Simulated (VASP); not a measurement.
A run of VASP 6.6.1:

The input INCAR:

```
ALGO = Normal
EDIFF = 1E-6
ENCUT = 500
GGA = CA
GGA_COMPAT = False
ISIF = 2
ISMEAR = -1
LASPH = True
LCHARG = False
LREAL = False
LWAVE = False
NBANDS = 15
NELM = 120
PREC = Accurate
SIGMA = 0.1
```

KPOINTS

```
k-points
0
Gamma
  4 5 5
```

The input POSCAR:

```
TiSi
1.0
    3.7989490000      0.0000000000      0.0000000000
    0.0000000000      1.8066970000      2.1394810000
    0.0000000000     -1.8066970000      2.1394810000
Ti Si
1 1
Direct
    0.0049411253      0.0182210767      0.0306204392
    0.5047627350      0.5420027668      0.5544851464
```

Potentials or basis: VASP PAW LDA potentials, release 64 (Ti_sv, Si).

The run is started by

```bash
$ cat potpaw_LDA.64/Ti_sv/POTCAR potpaw_LDA.64/Si/POTCAR > POTCAR
$ mpirun -np 1 vasp_std > vasp.out
```

Hardware: 1 thread of Intel Xeon 8259CL, on a shared host.

Problem. Estimate the wall time of this run.

Solution. Wall time 13 s on 1 thread of Intel Xeon 8259CL (shared host), peak memory 0.14 GiB. Counts: scf iterations 14, k points 51.
